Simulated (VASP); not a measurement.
Li (a cell with a defect): single point with LDA

Li (a cell with a defect):

```
Li
1.0
    10.08665    0.00000    0.00000
     0.00000   10.08665    0.00000
     0.00000    0.00000   10.08665
Li
53
Direct
  0.99712 0.99712 0.34557
  0.99970 0.99970 0.65783
  0.99712 0.34557 0.99712
  0.01846 0.31236 0.31236
  0.99636 0.33197 0.67147
  0.99970 0.65783 0.99970
  0.99636 0.67147 0.33197
  0.00452 0.66943 0.66943
  0.34557 0.99712 0.99712
  0.31236 0.01846 0.31236
  0.33197 0.99636 0.67147
  0.31236 0.31236 0.01846
  0.32939 0.32939 0.32939
  0.33585 0.33585 0.66056
  0.33197 0.67147 0.99636
  0.33585 0.66056 0.33585
  0.32688 0.67268 0.67268
  0.65783 0.99970 0.99970
  0.67147 0.99636 0.33197
  0.66943 0.00452 0.66943
  0.67147 0.33197 0.99636
  0.66056 0.33585 0.33585
  0.67268 0.32688 0.67268
  0.66943 0.66943 0.00452
  0.67268 0.67268 0.32688
  0.66471 0.66471 0.66471
  0.08333 0.08333 0.08333
  0.16697 0.16697 0.50883
  0.16955 0.16955 0.82109
  0.16697 0.50883 0.16697
  0.16215 0.49723 0.49723
  0.17030 0.49520 0.83470
  0.16955 0.82109 0.16955
  0.17030 0.83470 0.49520
  0.14820 0.85431 0.85431
  0.50883 0.16697 0.16697
  0.49723 0.16215 0.49723
  0.49520 0.17030 0.83470
  0.49723 0.49723 0.16215
  0.50196 0.50196 0.50196
  0.49399 0.49399 0.83979
  0.49520 0.83470 0.17030
  0.49399 0.83979 0.49399
  0.50611 0.83081 0.83081
  0.82109 0.16955 0.16955
  0.83470 0.17030 0.49520
  0.85431 0.14820 0.85431
  0.83470 0.49520 0.17030
  0.83979 0.49399 0.49399
  0.83081 0.50611 0.83081
  0.85431 0.85431 0.14820
  0.83081 0.83081 0.50611
  0.83728 0.83728 0.83728
```

| Item | Value |
| --- | --- |
| Program | VASP 6.6.1 |
| Task | single point |
| Functional | LDA |
| Potentials or basis | VASP PAW LDA potentials, release 64 (Li_sv) |
| Cutoff | 650 eV |
| k mesh | 1 × 1 × 1 |
| Occupations | methfessel-paxton, width 0.1 eV |
| Spin | no spin polarisation |

The pressure is -0.6 GPa, the largest force is 0.033 eV/Å and the band gap on the k mesh is zero (an odd number of electrons rules out a gap without spin polarisation).

Forces on the atoms (eV/Å):
```
Li   0.019  0.019  0.004
Li  -0.009 -0.009  0.000
Li   0.019  0.004  0.019
Li   0.000 -0.009 -0.009
Li   0.011  0.003  0.002
Li  -0.009  0.000 -0.009
Li   0.011  0.002  0.003
Li  -0.006 -0.003 -0.003
Li   0.004  0.019  0.019
Li  -0.009  0.000 -0.009
Li   0.003  0.011  0.002
Li  -0.009 -0.009  0.000
Li   0.019  0.019  0.019
Li  -0.013 -0.013  0.002
Li   0.003  0.002  0.011
Li  -0.013  0.002 -0.013
Li   0.006 -0.002 -0.002
Li   0.000 -0.009 -0.009
Li   0.002  0.011  0.003
Li  -0.003 -0.006 -0.003
Li   0.002  0.003  0.011
Li   0.002 -0.013 -0.013
Li  -0.002  0.006 -0.002
Li  -0.003 -0.003 -0.006
Li  -0.002 -0.002  0.006
Li  -0.002 -0.002 -0.002
Li   0.000  0.000  0.000
Li   0.009  0.009  0.000
Li  -0.019 -0.019 -0.004
Li   0.009  0.000  0.009
Li   0.006  0.003  0.003
Li  -0.011 -0.002 -0.003
Li  -0.019 -0.004 -0.019
Li  -0.011 -0.003 -0.002
Li   0.000  0.009  0.009
Li   0.000  0.009  0.009
Li   0.003  0.006  0.003
Li  -0.002 -0.011 -0.003
Li   0.003  0.003  0.006
Li   0.002  0.002  0.002
Li   0.002  0.002 -0.006
Li  -0.002 -0.003 -0.011
Li   0.002 -0.006  0.002
Li  -0.002  0.013  0.013
Li  -0.004 -0.019 -0.019
Li  -0.003 -0.011 -0.002
Li   0.009  0.000  0.009
Li  -0.003 -0.002 -0.011
Li  -0.006  0.002  0.002
Li   0.013 -0.002  0.013
Li   0.009  0.009  0.000
Li   0.013  0.013 -0.002
Li  -0.019 -0.019 -0.019
```

Stress tensor (GPa, compression positive):
```
-0.60  0.10  0.10
 0.10 -0.60  0.10
 0.10  0.10 -0.60
```

Levels at points of the mesh, in eV from the Fermi level:
```
           k point  band 77  band 78  band 79  band 80  band 81  band 82  band 83  band 84
(0.00, 0.00, 0.00)    -0.10    -0.04    -0.04    -0.04     1.01     1.01     1.07     1.07
```

Wall time 4.3 min on 1 thread of Intel Xeon 8481C, on a shared host, peak memory 0.64 GiB.

Caveat: the k points lie up to 0.62 Å⁻¹ apart, too coarse for converged energies and pressures of a metal.
